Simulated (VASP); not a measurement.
# TaSi2 (P6_422) in VASP: a series of runs

TaSi2 is run at these levels: PBE; tasks: single point, relaxation of cell and atoms.

Everything below comes from runs of VASP 6.6.1. Logs are shortened: lines on timing, memory, paths and dates and some standing lists are left out, and cuts for length are marked.

## Step 1: The cell of the first run

It takes space group P6_422 (No. 181, hexagonal). The conventional cell has a = 4.718 Å, b = 4.718 Å, c = 6.515 Å, α = 90.00°, β = 90.00°, γ = 120.00°. Ta (site symmetry 222) has 10 Si at 2.58 to 2.79 Å and 4 Ta at 3.21 Å within 3.4 Å. Si (site symmetry 2) has 9 Si at 2.53 to 3.29 Å and 5 Ta at 2.58 to 2.79 Å within 3.3 Å.

## Step 2: Single point, PBE

The input, INCAR:

```
SYSTEM = TaSi2
PREC = Accurate
ENCUT = 520
EDIFF = 1E-6
ISMEAR = 0
SIGMA = 0.1
LREAL = .False.
LASPH = .True.
NELM = 60
ALGO = Normal
ISIF = 2
LWAVE = .False.
LCHARG = .False.
GGA = PE
NBANDS = 38
```

The input, KPOINTS:

```
regular mesh
0
Gamma
  9 9 6
  0 0 0
```

The input, POSCAR:

```
TaSi2
1.0
    4.7183779222      0.0000000000      0.0000000000
   -2.3591889611      4.0862351453      0.0000000000
    0.0000000000      0.0000000000      6.5149085211
Ta Si
3 6
Direct
    0.5000000000      0.0000000000      0.0000000000
    0.5000000000      0.5000000000      0.6666666667
    0.0000000000      0.5000000000      0.3333333333
    0.1590491752      0.3180983505      0.0000000000
    0.8409508248      0.1590491752      0.6666666667
    0.6819016495      0.8409508248      0.3333333333
    0.8409508248      0.6819016495      0.0000000000
    0.1590491752      0.8409508248      0.6666666667
    0.3180983505      0.1590491752      0.3333333333
```

Potentials or basis: VASP PAW PBE potentials, release 64 (Ta_pv, Si).

The run is started by

```sh
$ cat potpaw_PBE.64/Ta_pv/POTCAR potpaw_PBE.64/Si/POTCAR > POTCAR
$ mpirun -np 1 vasp_std > vasp.out
```

OUTCAR:

```text
SYSTEM = TaSi2
   PREC = Accurate
   ENCUT = 520
   EDIFF = 1E-6
   ISMEAR = 0
   LREAL = .False.
   LASPH = .True.
   NELM = 60
   ISIF = 2
   GGA = PE

 ion  position               nearest neighbor table
   1  0.500  0.000  0.000-   6 2.58   9 2.58   8 2.58   5 2.58   4 2.69   7 2.69   7 2.69   4 2.69
                             4 2.79   7 2.79   2 3.21   2 3.21   3 3.21   3 3.21
   2  0.500  0.500  0.667-   4 2.58   7 2.58   6 2.58   9 2.58   8 2.69   5 2.69   8 2.69   5 2.69
                             8 2.79   5 2.79   1 3.21   1 3.21   3 3.21   3 3.21
   3  0.000  0.500  0.333-   4 2.58   7 2.58   5 2.58   8 2.58   9 2.69   6 2.69   9 2.69   6 2.69
                             6 2.79   9 2.79   1 3.21   1 3.21   2 3.21   2 3.21
   4  0.159  0.318  0.000-   5 2.53   9 2.53   3 2.58   2 2.58   7 2.60   1 2.69   1 2.69   1 2.79
                             7 2.79   7 2.79   8 3.13   6 3.13
   5  0.841  0.159  0.667-   4 2.53   6 2.53   1 2.58   3 2.58   8 2.60   2 2.69   2 2.69   2 2.79
                             8 2.79   8 2.79   7 3.13   9 3.13
   6  0.682  0.841  0.333-   7 2.53   5 2.53   1 2.58   2 2.58   9 2.60   3 2.69   3 2.69   3 2.79
                             9 2.79   9 2.79   4 3.13   8 3.13
   7  0.841  0.682  0.000-   8 2.53   6 2.53   3 2.58   2 2.58   4 2.60   1 2.69   1 2.69   1 2.79
                             4 2.79   4 2.79   5 3.13   9 3.13
   8  0.159  0.841  0.667-   7 2.53   9 2.53   1 2.58   3 2.58   5 2.60   2 2.69   2 2.69   2 2.79
                             5 2.79   5 2.79   4 3.13   6 3.13
   9  0.318  0.159  0.333-   4 2.53   8 2.53   1 2.58   2 2.58   6 2.60   3 2.69   3 2.69   3 2.79
                             6 2.79   6 2.79   7 3.13   5 3.13

  LATTYP: Found a hexagonal cell.
 ALAT       =     4.7183779222
 C/A-ratio  =     1.3807517389

  Lattice vectors:

 A1 = (   4.7183779222,   0.0000000000,   0.0000000000)
 A2 = (  -2.3591889611,   4.0862351453,   0.0000000000)
 A3 = (   0.0000000000,   0.0000000000,   6.5149085211)

Analysis of symmetry for initial positions (statically):
=====================================================================
 Subroutine PRICEL returns:
 Original cell was already a primitive cell.

 Routine SETGRP: Setting up the symmetry group for a
 hexagonal supercell.

 Subroutine GETGRP returns: Found 12 space group operations
 (whereof  4 operations were pure point group operations)
 out of a pool of 24 trial point group operations.

The static configuration has the point symmetry D_2 .
 The point group associated with its full space group is D_6 .

Analysis of symmetry for dynamics (positions and initial velocities):
=====================================================================
 Subroutine PRICEL returns:
 Original cell was already a primitive cell.

 Routine SETGRP: Setting up the symmetry group for a
 hexagonal supercell.

 Subroutine GETGRP returns: Found 12 space group operations
 (whereof  4 operations were pure point group operations)
 out of a pool of 24 trial point group operations.

The dynamic configuration has the point symmetry D_2 .
 The point group associated with its full space group is D_6 .

 Subroutine INISYM returns: Found 12 space group operations
 (whereof  4 operations are pure point group operations),
 and found     1 'primitive' translations

----------------------------------------------------------------------------------------

                                     Primitive cell

  volume of cell :     125.6101

  direct lattice vectors                    reciprocal lattice vectors
     4.718377922  0.000000000  0.000000000     0.211937241  0.122362023  0.000000000
    -2.359188961  4.086235145  0.000000000     0.000000000  0.244724047  0.000000000
     0.000000000  0.000000000  6.514908521     0.000000000  0.000000000  0.153494097

  length of vectors
     4.718377922  4.718377922  6.514908521     0.244724047  0.244724047  0.153494097

  position of ions in fractional coordinates (direct lattice)
     0.500000000  0.000000000  0.000000000
     0.500000000  0.500000000  0.666666667
     0.000000000  0.500000000  0.333333333
     0.159049175  0.318098351  0.000000000
     0.840950825  0.159049175  0.666666667
     0.681901649  0.840950825  0.333333333
     0.840950825  0.681901649  0.000000000
     0.159049175  0.840950825  0.666666667
     0.318098351  0.159049175  0.333333333

  ion indices of the primitive-cell ions
   primitive index   ion index
                 1           1
                 2           2
                 3           3
                 4           4
                 5           5
                 6           6
                 7           7
                 8           8
                 9           9

----------------------------------------------------------------------------------------

 KPOINTS: regular mesh

Automatic generation of k-mesh.
 Grid dimensions read from file:
 generate k-points for:    9    9    6

 Generating k-lattice:

  Cartesian coordinates                     Fractional coordinates (reciprocal lattice)
     0.023548582  0.013595780  0.000000000     0.111111111 -0.000000000  0.000000000
     0.000000000  0.027191561  0.000000000     0.000000000  0.111111111  0.000000000
     0.000000000  0.000000000  0.025582349     0.000000000  0.000000000  0.166666667

  Length of vectors
     0.027191561  0.027191561  0.025582349

  Shift w.r.t. Gamma in fractional coordinates (k-lattice)
     0.000000000  0.000000000  0.000000000

 Subroutine IBZKPT returns following result:
 ===========================================

 Found     48 irreducible k-points:

 Following reciprocal coordinates:
            Coordinates               Weight
  0.000000  0.000000  0.000000      1.000000
  0.111111  0.000000  0.000000      6.000000
  0.222222  0.000000  0.000000      6.000000
  0.333333  0.000000  0.000000      6.000000
  0.444444  0.000000  0.000000      6.000000
  0.111111  0.111111  0.000000      6.000000
[... 16 lines left out ...]
  0.333333  0.222222  0.166667     24.000000
  0.333333  0.333333  0.166667      4.000000
 [... further k-points ...]
   k-points           NKPTS =     48   k-points in BZ     NKDIM =     48   number of bands    NBANDS=     38
   number of dos      NEDOS =    301   number of ions     NIONS =      9
   total plane-waves  NPLWV =  62208
   dimension x,y,z NGX =    36 NGY =   36 NGZ =   48
   dimension x,y,z NGXF=    72 NGYF=   72 NGZF=   96
   ions per type =               3   6
   NGX,Y,Z   is equivalent  to a cutoff of  12.68, 12.68, 12.25 a.u.
   NGXF,Y,Z  is equivalent  to a cutoff of  25.37, 25.37, 24.50 a.u.
 SYSTEM =  TaSi2
   PREC   = accura    normal or accurate (medium, high low for compatibility)
   ISTART =      0    job   : 0-new  1-cont  2-samecut
   ICHARG =      2    charge: 1-file 2-atom 10-const
   ISPIN  =      1    spin polarized calculation?
   LNONCOLLINEAR =      F non collinear calculations
   LSORBIT =      F    spin-orbit coupling
   LASPH  =      T    aspherical Exc in radial PAW
   ENCUT  =  520.0 eV  38.22 Ry    6.18 a.u.   8.77  8.77 12.11*2*pi/ulx,y,z
   NELM   =     60;   NELMIN=  2; NELMDL= -5     # of ELM steps
   EDIFF  = 0.1E-05   stopping-criterion for ELM
   LREAL  =      F    real-space projection
   EDIFFG = 0.1E-04   stopping-criterion for IOM
   NSW    =      0    number of steps for IOM
   IBRION =     -1    ionic relax: 0-MD 1-quasi-New 2-CG
   NFREE  =      0    steps in history (QN), initial steepest desc. (CG)
   ISIF   =      2    stress and relaxation
   ISYM   =      2    0-nonsym 1-usesym 2-fastsym
   POTIM  = 0.5000    time-step for ionic-motion
   TEBEG  =    0.0;   TEEND  =   0.0 temperature during run
   PSTRESS=    0.0 pullay stress
   NELECT =      57.0000    total number of electrons
   NUPDOWN=      -1.0000    fix difference up-down
   EMIN   =  10.00;   EMAX   =-10.00  energy-range for DOS
   EFERMI =   0.00;   METHOD = LEGACY
   ISMEAR =     0;   SIGMA  =   0.10  broadening in eV -4-tet -1-fermi 0-gaus
   EFERMI_NEDOS =   21; number of points for ismear=-14 and -15
   IALGO  =     38    algorithm
   IMIX   =      4    mixing-type and parameters
     AMIX     =   0.40;   BMIX     =  1.00
     AMIX_MAG =   1.60;   BMIX_MAG =  1.00
  volume/ion in A,a.u.               =      13.96        94.18
  Fermi-wavevector in a.u.,A,eV,Ry     =   1.258032  2.377336 21.533182  1.582644
  Thomas-Fermi vector in A             =   2.391662
   LORBIT       =      0    0 simple, 1 ext, 2 COOP (PROOUT), +10 PAW based schemes
   GGA     = PE    functional components
   LHFCALC =     F    Hartree Fock is set to
   AEXX    =    0.0000 exact exchange contribution
   IVDW    =     0    specifies the selected vdW correction
   LEPSILON=     F    determine dielectric tensor
   LRPA    =     F    only Hartree local field effects (RPA)
 non-spin polarized calculation
 Gauss-broadening in eV      SIGMA  =   0.10
  energy-cutoff  :      520.00
  volume of cell :      125.61
 maximum number of plane-waves:      3404
 NGX is ok and might be reduce to    36

 number of electron      56.9999999 magnetization

 Free energy of the ion-electron system (eV)
  ---------------------------------------------------
  ext. energy  EPLUGINS =         0.00000000
  ---------------------------------------------------
  free energy    TOTEN  =       -72.06218101 eV

  energy without entropy =      -72.04053883  energy(sigma->0) =      -72.05135992

 E-fermi :   9.7861     XC(G=0): -12.2411

 val. band max:        9.7842426847   @ k =   0.3333   0.1111   0.5000
 cond. band min:       9.8082677938   @ k =   0.1111   0.1111   0.3333
 fundamental gap:      0.0240251091
 Fermi energy:         9.7860738194

 k-point     1 :       0.0000    0.0000    0.0000
  band No.  band energies     occupation
      1     -24.5027      2.00000
      2     -24.5027      2.00000
      3     -24.4974      2.00000
      4     -24.4225      2.00000
      5     -24.4225      2.00000
      6     -24.3167      2.00000
[... 30 lines left out ...]
     37      13.8561      0.00000
     38      13.9996      0.00000
[... 941 lines left out ...]
     37      13.2421      0.00000
     38      13.6069      0.00000

 [... further k-points ...]
[... 5 lines left out ...]
  --------------------------------------------------------------------------------------
  -------------------------------------------------------------------------------------
  Total        7.9528838      7.9528838      7.9620830     -0.0000000      0.0000000      0.0000000
  in kB      101.4403682    101.4403682    101.5577061     -0.0000000      0.0000000      0.0000000
  external PRESSURE =     101.4794809 kB  Pullay stress =       0.0000000 kB

 VOLUME and BASIS-vectors are now :
 -----------------------------------------------------------------------------
  energy-cutoff  :      520.00
  volume of cell :      125.61
      direct lattice vectors                 reciprocal lattice vectors
     4.718377922  0.000000000  0.000000000     0.211937241  0.122362023  0.000000000
    -2.359188961  4.086235145  0.000000000     0.000000000  0.244724047  0.000000000
     0.000000000  0.000000000  6.514908521     0.000000000  0.000000000  0.153494097

 POSITION                                       TOTAL-FORCE (eV/Angst)
 -----------------------------------------------------------------------------------
      2.35919      0.00000      0.00000        -0.000000      0.000000      0.000000
      1.17959      2.04312      4.34327        -0.000000      0.000000     -0.000000
     -1.17959      2.04312      2.17164        -0.000000      0.000000     -0.000000
     -0.00000      1.29982      0.00000        -0.000000     -0.004169      0.000000
      3.59270      0.64991      4.34327         0.003611     -0.002085      0.000000
      1.23351      3.43632      2.17164         0.003611      0.002085      0.000000
      2.35919      2.78641      0.00000        -0.000000      0.004169      0.000000
     -1.23351      3.43632      4.34327        -0.003611      0.002085      0.000000
      1.12568      0.64991      2.17164        -0.003611     -0.002085      0.000000
 -----------------------------------------------------------------------------------
    total drift:                                0.000000     -0.000000     -0.000000

  FREE ENERGIE OF THE ION-ELECTRON SYSTEM (eV)
  ---------------------------------------------------
  free  energy   TOTEN  =       -72.0621810098 eV

  energy  without entropy=      -72.0405388312  energy(sigma->0) =      -72.05135992
```

Run time: 93 s. Hardware: 1 thread of Intel Xeon 6975P-C (Granite Rapids), shared host; peak memory 0.34 GiB.

What came out:

| Item | Value |
| --- | --- |
| Free energy | -72.0622 eV |
| Pressure | 10.1 GPa |
| Largest force | 0.004 eV/Å |
| Band gap on the k mesh | zero (an odd number of electrons rules out a gap without spin polarisation) |

Forces on the atoms (eV/Å):
```
Ta   0.000  0.000  0.000
Ta   0.000  0.000  0.000
Ta   0.000  0.000  0.000
Si   0.000 -0.004  0.000
Si   0.004 -0.002  0.000
Si   0.004  0.002  0.000
Si   0.000  0.004  0.000
Si  -0.004  0.002  0.000
Si  -0.004 -0.002  0.000
```

Caveat: the cell stands under pressure; spin-orbit coupling is left out, which moves the levels of the heavy elements; an odd number of electrons without spin polarisation forces a metal; a magnetic or distorted state may lie lower.

## Step 3: Single point, PBE

This run uses another cell than the first one, of 14.29 Å³/atom.

The input, INCAR:

```
PREC = Accurate
ENCUT = 520
EDIFF = 1E-6
ISMEAR = 0
SIGMA = 0.1
LREAL = False
LASPH = True
NELM = 100
ALGO = Normal
ISIF = 2
LWAVE = False
LCHARG = False
GGA = PE
NBANDS = 38
```

The input, KPOINTS:

```
Automatic mesh
0
Gamma
  9 9 6
```

The input, POSCAR:

```
TaSi2
1.0
    4.7591823936      0.0000000000      0.0000000000
   -2.3795911968      4.1215728542      0.0000000000
    0.0000000000      0.0000000000      6.5549246438
Ta Si
3 6
Direct
    0.5000000000      0.0000000000      0.0000000000
    0.5000000000      0.5000000000      0.6666666667
    0.0000000000      0.5000000000      0.3333333333
    0.1589783855      0.3179567710      0.0000000000
    0.8410216145      0.1589783855      0.6666666667
    0.6820432290      0.8410216145      0.3333333333
    0.8410216145      0.6820432290      0.0000000000
    0.1589783855      0.8410216145      0.6666666667
    0.3179567710      0.1589783855      0.3333333333
```

Potentials or basis: VASP PAW PBE potentials, release 64 (Ta_pv, Si).

The run is started by

```sh
$ cat potpaw_PBE.64/Ta_pv/POTCAR potpaw_PBE.64/Si/POTCAR > POTCAR
$ mpirun -np 1 vasp_std > vasp.out
```

Run time: 1.7 min. Hardware: 1 thread of Intel Xeon 6975P-C (Granite Rapids), shared host; peak memory 0.35 GiB.

It converged, with:

| Item | Value |
| --- | --- |
| Free energy | -72.2030 eV |
| Pressure | 5.1 GPa |
| Largest force | 0.004 eV/Å |
| Band gap on the k mesh | zero (an odd number of electrons rules out a gap without spin polarisation) |

Forces on the atoms (eV/Å):
```
Ta   0.000  0.000  0.000
Ta   0.000  0.000  0.000
Ta   0.000  0.000  0.000
Si   0.000 -0.004  0.000
Si   0.003 -0.002  0.000
Si   0.003  0.002  0.000
Si   0.000  0.004  0.000
Si  -0.003  0.002  0.000
Si  -0.003 -0.002  0.000
```

Levels at points of the mesh, in eV from the Fermi level:
```csv
k point,band 26,band 27,band 28,band 29,band 30,band 31,band 32,band 33
"(0.00, 0.00, 0.00)",-2.44,-2.22,-2.22,-1.49,0.72,3.02,3.02,3.51
"(0.00, 0.00, 0.50)",-2.02,-1.79,-1.79,1.12,1.12,2.66,2.66,3.49
```

Caveat: the cell stands under pressure; spin-orbit coupling is left out, which moves the levels of the heavy elements; an odd number of electrons without spin polarisation forces a metal; a magnetic or distorted state may lie lower.

## Step 4: Single point, PBE

This run uses another cell than the first one, of 14.83 Å³/atom.

The input, INCAR:

```
PREC     = Accurate       # precision mode
ENCUT    = 520            # plane-wave cutoff, eV
EDIFF    = 1E-6           # SCF threshold, eV
ISMEAR   = 0              # smearing method
SIGMA    = 0.1            # smearing width, eV
LREAL    = False          # projectors in reciprocal space
LASPH    = True           # aspherical terms in the spheres
NELM     = 100            # most SCF steps
ALGO     = Normal         # electronic algorithm
ISIF     = 2              # what is computed and relaxed
LWAVE    = False          # write WAVECAR
LCHARG   = False          # write CHGCAR
GGA      = PE             # functional
NBANDS   = 38             # bands
```

The input, KPOINTS:

```
regular mesh
0
Gamma
  9 9 6
```

The input, POSCAR:

```
TaSi2
1.0
    4.8254543161      0.0000000000      0.0000000000
   -2.4127271581      4.1789660226      0.0000000000
    0.0000000000      0.0000000000      6.6179000937
Ta Si
3 6
Direct
    0.5000000000      0.0000000000      0.0000000000
    0.5000000000      0.5000000000      0.6666666667
    0.0000000000      0.5000000000      0.3333333333
    0.1589292203      0.3178584407      0.0000000000
    0.8410707797      0.1589292203      0.6666666667
    0.6821415593      0.8410707797      0.3333333333
    0.8410707797      0.6821415593      0.0000000000
    0.1589292203      0.8410707797      0.6666666667
    0.3178584407      0.1589292203      0.3333333333
```

The run is started by

```sh
$ cat potpaw_PBE.64/Ta_pv/POTCAR potpaw_PBE.64/Si/POTCAR > POTCAR
$ mpirun -np 1 vasp_std > vasp.out
```

Run time: 1.7 min. Hardware: 1 thread of Intel Xeon 6975P-C (Granite Rapids), shared host; peak memory 0.35 GiB.

It converged, with:

| Property | Result |
| --- | --- |
| Free energy | -72.2486 eV |
| Pressure | -1.9 GPa |
| Largest force | 0.006 eV/Å |
| Band gap on the k mesh | zero (an odd number of electrons rules out a gap without spin polarisation) |

Forces on the atoms (eV/Å):
```
Ta   0.000  0.000  0.000
Ta   0.000  0.000  0.000
Ta   0.000  0.000  0.000
Si   0.000 -0.006  0.000
Si   0.006 -0.003  0.000
Si   0.006  0.003  0.000
Si   0.000  0.006  0.000
Si  -0.006  0.003  0.000
Si  -0.006 -0.003  0.000
```

Levels at points of the mesh, in eV from the Fermi level:
```csv
k point,band 27,band 28,band 29,band 30,band 31,band 32
"(0.00, 0.00, 0.00)",-2.15,-2.15,-1.50,0.73,2.90,2.90
"(0.00, 0.00, 0.50)",-1.79,-1.79,1.11,1.11,2.47,2.47
```

Caveat: spin-orbit coupling is left out, which moves the levels of the heavy elements; an odd number of electrons without spin polarisation forces a metal; a magnetic or distorted state may lie lower.

(Part 1 of 2 ends here.)

The gap in the log of VASP goes by the Fermi energy; the results here count the filled bands.